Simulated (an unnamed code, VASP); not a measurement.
## Zr4O: VASP beside the unnamed code

```
Zr O
1.0
     5.11871    0.00000    0.00000
     0.00000    5.11871    0.00000
     0.00000    0.00000    5.11871
Zr O
4 1
Direct
  0.50000 0.50000 0.50000
  0.00000 0.50000 0.50000
  0.50000 0.00000 0.50000
  0.50000 0.50000 0.00000
  0.00000 0.00000 0.00000
```

Change from the starting cell: species swapped into the Mn4N type (Pm-3m, No. 221).

Alike in both runs: functional PBE; k mesh 4 × 4 × 4; occupations gaussian, width 0.1 eV; no spin polarisation.

The unnamed code relaxed the structure, and its values are those at the end. VASP's run is a single point on that final structure, the one shown.

|  | VASP | unnamed code |
| --- | --- | --- |
| version | VASP 6.6.1 | unnamed code |
| potentials or method | VASP PAW PBE potentials, release 64 (Zr_sv, O), cutoff 600 eV | scalar-relativistic, plane waves, PAW |
| valence electrons in the cell | 54 | 54 |

|  | VASP | unnamed code | unnamed code less VASP |
| --- | --- | --- | --- |
| gap on the k mesh at the Fermi level (eV) | none | none | - |
| pressure (GPa) | 0.0 | 0.0 | -0.09 |

A gap of «none» marks a metal or a gap that the smearing closes.

Time and hardware:

|  | VASP | unnamed code |
| --- | --- | --- |
| wall time | not given | 26 s |
| run on | 1 core | 1 thread |
| processor | Intel Xeon 6975P-C | Arm Neoverse V1 |
| launch command | `mpirun -np 1 vasp_std > vasp.out` | `dft run input.yaml --threads 1 --pin off --max-ram 2048MiB --backend cpu --events-out ev --progress --plain --runs-dir out` |

Each run was timed once on a shared host, so it is rough. The unnamed code's time covers its whole relaxation, of 10 steps. The unnamed code was a development build. These times show the scale of the cost.
